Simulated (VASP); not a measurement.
# MnO (Fm-3m) in VASP: further runs

Runs on MnO. Level: LDA. Tasks: single point.

Program: VASP 6.6.1. These are calculated values, not measurements. Logs are shortened: lines on timing, memory, paths and dates and some standing lists are left out, and cuts for length are marked.

**1. The cell of the first run**

The structure is cubic, space group Fm-3m (No. 225). Conventional cell: a = 4.444 Å, b = 4.444 Å, c = 4.444 Å, α = 90.00°, β = 90.00°, γ = 90.00°. Mn (site symmetry m-3m) has 6 O at 2.22 Å within 2.9 Å. O (site symmetry m-3m) has 6 Mn at 2.22 Å within 2.9 Å.

**2. Single point, LDA, collinear spin, ferromagnetic start**

Input file INCAR:

```
SYSTEM = MnO
PREC = Accurate ; ENCUT = 700
EDIFF = 1E-6 ; ISMEAR = 0
SIGMA = 0.05 ; LREAL = .FALSE.
LASPH = .TRUE. ; NELM = 200
ALGO = Normal ; ISIF = 2
LWAVE = .FALSE. ; LCHARG = .FALSE.
ISPIN = 2 ; MAGMOM = 5 0
LORBIT = 11 ; LMAXMIX = 4
NBANDS = 22 ; GGA_COMPAT = .FALSE.
```

Input file KPOINTS:

```
Automatic mesh
0
G
  14 14 14
  0 0 0
```

Input file POSCAR:

```
MnO
1.0
    0.0000000000      2.2220003343      2.2220003343
    2.2220003343      0.0000000000      2.2220003343
    2.2220003343      2.2220003343      0.0000000000
Mn O
1 1
Direct
    0.0000000000      0.0000000000      0.0000000000
    0.5000000000      0.5000000000      0.5000000000
```

Potentials or basis: VASP PAW LDA potentials, release 64 (Mn_sv, O).

Run with:

```bash
$ cat potpaw_LDA.64/Mn_sv/POTCAR potpaw_LDA.64/O/POTCAR > POTCAR
$ mpirun -np 1 vasp_std > vasp.out
```

OUTCAR:

```text
SYSTEM = MnO
   PREC = Accurate
   ENCUT = 700
   EDIFF = 1E-6
   ISMEAR = 0
   LREAL = .FALSE.
   LASPH = .TRUE.
   NELM = 200
   ISIF = 2
   ISPIN = 2
   LORBIT = 11

 ion  position               nearest neighbor table
   1  0.000  0.000  0.000-   2 2.22   2 2.22   2 2.22   2 2.22   2 2.22   2 2.22
   2  0.500  0.500  0.500-   1 2.22   1 2.22   1 2.22   1 2.22   1 2.22   1 2.22

  LATTYP: Found a face centered cubic cell.
 ALAT       =     4.4440006686

  Lattice vectors:

 A1 = (   0.0000000000,   2.2220003343,   2.2220003343)
 A2 = (   2.2220003343,   0.0000000000,   2.2220003343)
 A3 = (   2.2220003343,   2.2220003343,   0.0000000000)

Analysis of symmetry for initial positions (statically):
=====================================================================
 Subroutine PRICEL returns:
 Original cell was already a primitive cell.

 Routine SETGRP: Setting up the symmetry group for a
 face centered cubic supercell.

 Subroutine GETGRP returns: Found 48 space group operations
 (whereof 48 operations were pure point group operations)
 out of a pool of 48 trial point group operations.

The static configuration has the point symmetry O_h .

Analysis of symmetry for dynamics (positions and initial velocities):
=====================================================================
 Subroutine PRICEL returns:
 Original cell was already a primitive cell.

 Routine SETGRP: Setting up the symmetry group for a
 face centered cubic supercell.

 Subroutine GETGRP returns: Found 48 space group operations
 (whereof 48 operations were pure point group operations)
 out of a pool of 48 trial point group operations.

The dynamic configuration has the point symmetry O_h .

Analysis of structural, dynamic, and magnetic symmetry:
=====================================================================
 Subroutine PRICEL returns:
 Original cell was already a primitive cell.

 Routine SETGRP: Setting up the symmetry group for a
 face centered cubic supercell.

 Subroutine GETGRP returns: Found 48 space group operations
 (whereof 48 operations were pure point group operations)
 out of a pool of 48 trial point group operations.

The overall configuration has the point symmetry O_h .

 Subroutine INISYM returns: Found 48 space group operations
 (whereof 48 operations are pure point group operations),
 and found     1 'primitive' translations

----------------------------------------------------------------------------------------

                                     Primitive cell

  volume of cell :      21.9413

  direct lattice vectors                    reciprocal lattice vectors
     0.000000000  2.222000334  2.222000334    -0.225022468  0.225022468  0.225022468
     2.222000334  0.000000000  2.222000334     0.225022468 -0.225022468  0.225022468
     2.222000334  2.222000334  0.000000000     0.225022468  0.225022468 -0.225022468

  length of vectors
     3.142383008  3.142383008  3.142383008     0.389750348  0.389750348  0.389750348

  position of ions in fractional coordinates (direct lattice)
     0.000000000  0.000000000  0.000000000
     0.500000000  0.500000000  0.500000000

  ion indices of the primitive-cell ions
   primitive index   ion index
                 1           1
                 2           2

----------------------------------------------------------------------------------------

 KPOINTS: Automatic mesh

Automatic generation of k-mesh.
 Grid dimensions read from file:
 generate k-points for:   14   14   14

 Generating k-lattice:

  Cartesian coordinates                     Fractional coordinates (reciprocal lattice)
    -0.016073033  0.016073033  0.016073033     0.071428571  0.000000000  0.000000000
     0.016073033 -0.016073033  0.016073033     0.000000000  0.071428571  0.000000000
     0.016073033  0.016073033 -0.016073033     0.000000000  0.000000000  0.071428571

  Length of vectors
     0.027839311  0.027839311  0.027839311

  Shift w.r.t. Gamma in fractional coordinates (k-lattice)
     0.000000000  0.000000000  0.000000000

 Subroutine IBZKPT returns following result:
 ===========================================

 Found    104 irreducible k-points:

 Following reciprocal coordinates:
            Coordinates               Weight
  0.000000  0.000000  0.000000      1.000000
  0.071429  0.000000  0.000000      8.000000
  0.142857  0.000000  0.000000      8.000000
  0.214286  0.000000  0.000000      8.000000
  0.285714  0.000000  0.000000      8.000000
  0.357143  0.000000  0.000000      8.000000
[... 16 lines left out ...]
  0.214286  0.142857  0.000000     24.000000
  0.285714  0.142857  0.000000     24.000000
 [... further k-points ...]
   k-points           NKPTS =    104   k-points in BZ     NKDIM =    104   number of bands    NBANDS=     22
   number of dos      NEDOS =    301   number of ions     NIONS =      2
   total plane-waves  NPLWV =  21952
   dimension x,y,z NGX =    28 NGY =   28 NGZ =   28
   dimension x,y,z NGXF=    56 NGYF=   56 NGZF=   56
   ions per type =               1   1
   NGX,Y,Z   is equivalent  to a cutoff of  14.81, 14.81, 14.81 a.u.
   NGXF,Y,Z  is equivalent  to a cutoff of  29.63, 29.63, 29.63 a.u.
 SYSTEM =  MnO
   PREC   = accura    normal or accurate (medium, high low for compatibility)
   ISTART =      0    job   : 0-new  1-cont  2-samecut
   ICHARG =      2    charge: 1-file 2-atom 10-const
   ISPIN  =      2    spin polarized calculation?
   LNONCOLLINEAR =      F non collinear calculations
   LSORBIT =      F    spin-orbit coupling
   LASPH  =      T    aspherical Exc in radial PAW
   ENCUT  =  700.0 eV  51.45 Ry    7.17 a.u.   6.78  6.78  6.78*2*pi/ulx,y,z
   NELM   =    200;   NELMIN=  2; NELMDL= -5     # of ELM steps
   EDIFF  = 0.1E-05   stopping-criterion for ELM
   LREAL  =      F    real-space projection
   EDIFFG = 0.1E-04   stopping-criterion for IOM
   NSW    =      0    number of steps for IOM
   IBRION =     -1    ionic relax: 0-MD 1-quasi-New 2-CG
   NFREE  =      0    steps in history (QN), initial steepest desc. (CG)
   ISIF   =      2    stress and relaxation
   ISYM   =      2    0-nonsym 1-usesym 2-fastsym
   POTIM  = 0.5000    time-step for ionic-motion
   TEBEG  =    0.0;   TEEND  =   0.0 temperature during run
   PSTRESS=    0.0 pullay stress
   NELECT =      21.0000    total number of electrons
   NUPDOWN=      -1.0000    fix difference up-down
   EMIN   =  10.00;   EMAX   =-10.00  energy-range for DOS
   EFERMI =   0.00;   METHOD = LEGACY
   ISMEAR =     0;   SIGMA  =   0.05  broadening in eV -4-tet -1-fermi 0-gaus
   EFERMI_NEDOS =   21; number of points for ismear=-14 and -15
   IALGO  =     38    algorithm
   IMIX   =      4    mixing-type and parameters
     AMIX     =   0.40;   BMIX     =  1.00
     AMIX_MAG =   1.60;   BMIX_MAG =  1.00
  volume/ion in A,a.u.               =      10.97        74.03
  Fermi-wavevector in a.u.,A,eV,Ry     =   1.613345  3.048779 35.414344  2.602881
  Thomas-Fermi vector in A             =   2.708429
   LORBIT       =     11    0 simple, 1 ext, 2 COOP (PROOUT), +10 PAW based schemes
   GGA     = CA    functional components
   LHFCALC =     F    Hartree Fock is set to
   AEXX    =    0.0000 exact exchange contribution
   IVDW    =     0    specifies the selected vdW correction
   LEPSILON=     F    determine dielectric tensor
   LRPA    =     F    only Hartree local field effects (RPA)
 spin polarized calculation
 Gauss-broadening in eV      SIGMA  =   0.05
  energy-cutoff  :      700.00
  volume of cell :       21.94
 maximum number of plane-waves:       941
   NGX = 13   NGY = 13   NGZ = 13

 number of electron      21.0000009 magnetization       4.5278363

 Free energy of the ion-electron system (eV)
  ---------------------------------------------------
  ext. energy  EPLUGINS =         0.00000000
  ---------------------------------------------------
  free energy    TOTEN  =       -17.64436266 eV

  energy without entropy =      -17.64323103  energy(sigma->0) =      -17.64379684

 E-fermi :   8.8468     XC(G=0): -12.4675

 val. band max:        8.8317936173   @ k =   0.0714   0.0000   0.0000
 cond. band min:       8.8756798428   @ k =   0.1429   0.1429   0.0000
 fundamental gap:      0.0438862255
 Fermi energy:         8.8467896245

 spin component 1

 k-point     1 :       0.0000    0.0000    0.0000
  band No.  band energies     occupation
      1     -71.6265      1.00000
      2     -40.8332      1.00000
      3     -40.8332      1.00000
      4     -40.8332      1.00000
      5     -11.2025      1.00000
      6       5.0017      1.00000
[... 14 lines left out ...]
     21      28.4402      0.00000
     22      31.4181      0.00000
[... 552 lines left out ...]
  band No.  band energies     occupation
      1     -71.6223      1.00000
      2     -40.8662      1.00000
      3     -40.8424      1.00000
      4     -40.8413      1.00000
      5     -10.6656      1.00000
      6       2.0858      1.00000
[... 14 lines left out ...]
     21      33.8049      0.00000
     22      34.5734      0.00000

 [... further k-points ...]

 spin component 2

 k-point     1 :       0.0000    0.0000    0.0000
  band No.  band energies     occupation
      1     -67.4198      1.00000
      2     -36.7412      1.00000
      3     -36.7412      1.00000
      4     -36.7412      1.00000
      5     -10.7604      1.00000
      6       5.4173      1.00000
[... 14 lines left out ...]
     21      30.1206      0.00000
     22      32.8326      0.00000
[... 552 lines left out ...]
  band No.  band energies     occupation
      1     -67.4148      1.00000
      2     -36.7830      1.00000
      3     -36.7525      1.00000
      4     -36.7511      1.00000
      5     -10.2363      1.00000
      6       2.8895      1.00000
[... 14 lines left out ...]
     21      35.0606      0.00000
     22      35.5650      0.00000

 [... further k-points ...]

------------------------ aborting loop because EDIFF is reached ----------------------------------------

  FORCE on cell =-STRESS in cart. coord.  units (eV):
  Direction    XX          YY          ZZ          XY          YZ          ZX
  --------------------------------------------------------------------------------------
  -------------------------------------------------------------------------------------
  Total       -2.4948348     -2.4948348     -2.4948348      0.0000000      0.0000000      0.0000000
  in kB     -182.1755185   -182.1755185   -182.1755185      0.0000000      0.0000000      0.0000000
  external PRESSURE =    -182.1755185 kB  Pullay stress =       0.0000000 kB

 VOLUME and BASIS-vectors are now :
 -----------------------------------------------------------------------------
  energy-cutoff  :      700.00
  volume of cell :       21.94
      direct lattice vectors                 reciprocal lattice vectors
     0.000000000  2.222000334  2.222000334    -0.225022468  0.225022468  0.225022468
     2.222000334  0.000000000  2.222000334     0.225022468 -0.225022468  0.225022468
     2.222000334  2.222000334  0.000000000     0.225022468  0.225022468 -0.225022468

 POSITION                                       TOTAL-FORCE (eV/Angst)
 -----------------------------------------------------------------------------------
      0.00000      0.00000      0.00000         0.000000      0.000000      0.000000
      2.22200      2.22200      2.22200        -0.000000     -0.000000     -0.000000
 -----------------------------------------------------------------------------------
    total drift:                                0.000000      0.000000      0.000000

  FREE ENERGIE OF THE ION-ELECTRON SYSTEM (eV)
  ---------------------------------------------------
  free  energy   TOTEN  =       -17.6443626594 eV

  energy  without entropy=      -17.6432310267  energy(sigma->0) =      -17.64379684

 total charge

# of ion       s       p       d       tot
------------------------------------------
    1        2.116   6.011   4.690  12.816
    2        1.546   3.379   0.000   4.925
--------------------------------------------------
tot          3.662   9.390   4.690  17.742

 magnetization (x)

# of ion       s       p       d       tot
------------------------------------------
    1        0.021   0.011   3.915   3.947
    2        0.029   0.153   0.000   0.182
--------------------------------------------------
tot          0.050   0.165   3.915   4.130
```

Run time: 2.4 min. Hardware: 1 thread of Intel Xeon Platinum 8259CL at 2.50GHz (Skylake/Cascade Lake), shared host; peak memory 0.23 GiB.

What came out:

* Free energy: -17.6444 eV
* Pressure: -18.2 GPa
* Net moment: 4.53 μB per cell
* Site moments: Mn +3.95; O +0.18 μB
* Valence electrons inside the program's atomic spheres: Mn 12.82; O 4.92

Caveat: the cell stands under tension; a cell with one magnetic atom can't hold antiferromagnetic order, which such compounds often take; semilocal functionals often make such compounds metallic where correlation or magnetic order opens a gap, which also shifts bond lengths. With open d or f shells a metallic result of LDA can be an artefact of self-interaction; +U or a hybrid may open a gap.

**3. Single point, LDA, collinear spin, ferromagnetic start**

Input file INCAR:

```
SYSTEM = MnO
PREC     = Accurate       ! precision mode
ENCUT    = 700            ! plane-wave cutoff, eV
EDIFF    = 1E-6           ! SCF threshold, eV
ISMEAR   = 0              ! smearing method
SIGMA    = 0.05           ! smearing width, eV
LREAL    = .FALSE.        ! projectors in reciprocal space
LASPH    = .TRUE.         ! aspherical terms in the spheres
NELM     = 200            ! most SCF steps
ALGO     = Normal         ! electronic algorithm
ISIF     = 2              ! what is computed and relaxed
LWAVE    = .FALSE.        ! write WAVECAR
LCHARG   = .FALSE.        ! write CHGCAR
ISPIN    = 2              ! spin polarisation
MAGMOM   = 0.5 0          ! initial moments
LORBIT   = 11             ! projections on sites
LMAXMIX  = 4              ! l up to which the mixer works
NBANDS   = 22             ! bands
GGA_COMPAT= .FALSE.
```

Input file KPOINTS:

```
regular mesh
0
G
  14 14 14
  0 0 0
```

POSCAR is that of step 2.

Potentials or basis: VASP PAW LDA potentials, release 64 (Mn_sv, O).

Run with:

```bash
$ cat potpaw_LDA.64/Mn_sv/POTCAR potpaw_LDA.64/O/POTCAR > POTCAR
$ mpirun -np 1 vasp_std > vasp.out
```

It took 4.4 min on 1 thread of Intel Xeon Platinum 8375C at 2.90GHz (Ice Lake), shared host; peak memory 0.23 GiB.

Results (log left out):

| Property | Result |
| --- | --- |
| Free energy | -17.6444 eV |
| Pressure | -18.2 GPa |
| Net moment | 4.53 μB per cell |
| Site moments | Mn +3.95; O +0.18 μB |
| Valence electrons inside the program's atomic spheres | Mn 12.82; O 4.92 |

Levels at points of the mesh, in eV from the Fermi level:
Spin up:
| k point | band 10 | band 11 | band 12 | band 13 | band 14 | band 15 | band 16 | band 17 |
| --- | --- | --- | --- | --- | --- | --- | --- | --- |
| (0.00, 0.00, 0.00) | -2.96 | -2.96 | -2.46 | -2.46 | -0.38 | 14.02 | 16.21 | 16.21 |
| (0.50, 0.00, 0.00) | -2.04 | -1.64 | 0.36 | 0.36 | 3.51 | 7.73 | 11.80 | 11.80 |
| (0.50, 0.50, 0.00) | -2.02 | -1.75 | -1.75 | -1.65 | 5.05 | 7.77 | 10.44 | 13.57 |
Spin down:
```csv
k point,band 4,band 5,band 6,band 7,band 8,band 9,band 10,band 11,band 12,band 13
"(0.00, 0.00, 0.00)",-45.59,-19.61,-3.43,-3.43,-3.43,0.35,0.35,0.35,0.60,1.01
"(0.50, 0.00, 0.00)",-45.60,-18.61,-7.51,-4.98,-4.98,1.58,1.59,1.59,3.34,3.34
"(0.50, 0.50, 0.00)",-45.62,-18.65,-6.51,-4.41,-4.41,-1.19,1.60,1.84,2.03,2.03
```

Caveat: the cell stands under tension; a cell with one magnetic atom can't hold antiferromagnetic order, which such compounds often take; semilocal functionals often make such compounds metallic where correlation or magnetic order opens a gap, which also shifts bond lengths.
